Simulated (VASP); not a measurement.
CoSi:

```xyz
8
Lattice="4.4450 0.0000 0.0000 0.0000 4.4450 0.0000 0.0000 0.0000 4.4450" Properties=species:S:1:pos:R:3 pbc="T T T"
Co    0.6401    0.6401    0.6401
Co    2.8626    1.5824    3.8049
Co    3.8049    2.8626    1.5824
Co    1.5824    3.8049    2.8626
Si    3.7471    3.7471    3.7471
Si    5.9696   -1.5246    0.6979
Si    0.6979    5.9696   -1.5246
Si   -1.5246    0.6979    5.9696
```

```yaml
Program: VASP 6.6.1
Task: relaxation of cell and atoms
Functional: PBEsol
Potentials_or_basis: VASP PAW PBE potentials, release 64 (Co, Si)
Cutoff: 600 eV
k_mesh: 8 × 8 × 8
Occupations: fermi-dirac, width 0.05 eV
Spin: no spin polarisation
```

At the start: pressure -8.7 GPa; volume 10.98 Å³/atom.

Task: How do energy, volume and symmetry change on relaxing?

Result: Over 14 steps the energy falls by 12.1 meV/atom and the volume is 10.55 Å³/atom (-3.9 %); space group P2_13 (No. 198, to 0.1 Å) before and after.

The path:
| step | energy change (eV) | largest force (eV/Å) | pressure (GPa) | volume (Å³) |
| --- | --- | --- | --- | --- |
| 1 | 0.0000 | 0.0284 | -8.71 | 87.82 |
| 2 | 0.0686 | 0.2454 | 13.49 | 80.46 |
| 3 | -0.0939 | 0.1078 | -0.09 | 84.53 |
| 4 | -0.0939 | 0.1098 | 0.09 | 84.47 |
| 5 | -0.0957 | 0.0711 | 0.14 | 84.43 |
| 6 | -0.0969 | 0.0118 | 0.19 | 84.37 |
| 7 | -0.0969 | 0.0082 | 0.14 | 84.36 |
| 8 | -0.0968 | 0.0030 | -0.25 | 84.49 |
| 9 | -0.0969 | 0.0063 | -0.01 | 84.41 |
| 10 | -0.0969 | 0.0062 | -0.01 | 84.41 |
| 11 | -0.0969 | 0.0059 | -0.03 | 84.42 |
| 12 | -0.0969 | 0.0061 | -0.05 | 84.42 |
| 13 | -0.0969 | 0.0061 | -0.03 | 84.41 |
| 14 | -0.0969 | 0.0010 | 0.01 | 84.41 |

Final structure:
```
Co Si
1.0
     4.38664    0.00000    0.00000
     0.00000    4.38664    0.00000
     0.00000    0.00000    4.38664
Co Si
4 4
Direct
  0.14573 0.14573 0.14573
  0.64573 0.35427 0.85427
  0.85427 0.64573 0.35427
  0.35427 0.85427 0.64573
  0.84332 0.84332 0.84332
  0.34332 0.65668 0.15668
  0.15668 0.34332 0.65668
  0.65668 0.15668 0.34332
```

Caveat: the PAW data sets were made with another functional, which shifts forces and pressure a little.

Time and hardware: the PBEsol cell relaxation behind this (8 atoms in its input) took 8.8 min (wall time) on one MPI rank of Intel Xeon 6975P-C (Granite Rapids). Command: `mpirun -np 1 vasp_std > vasp.out`. The host was shared with other jobs.
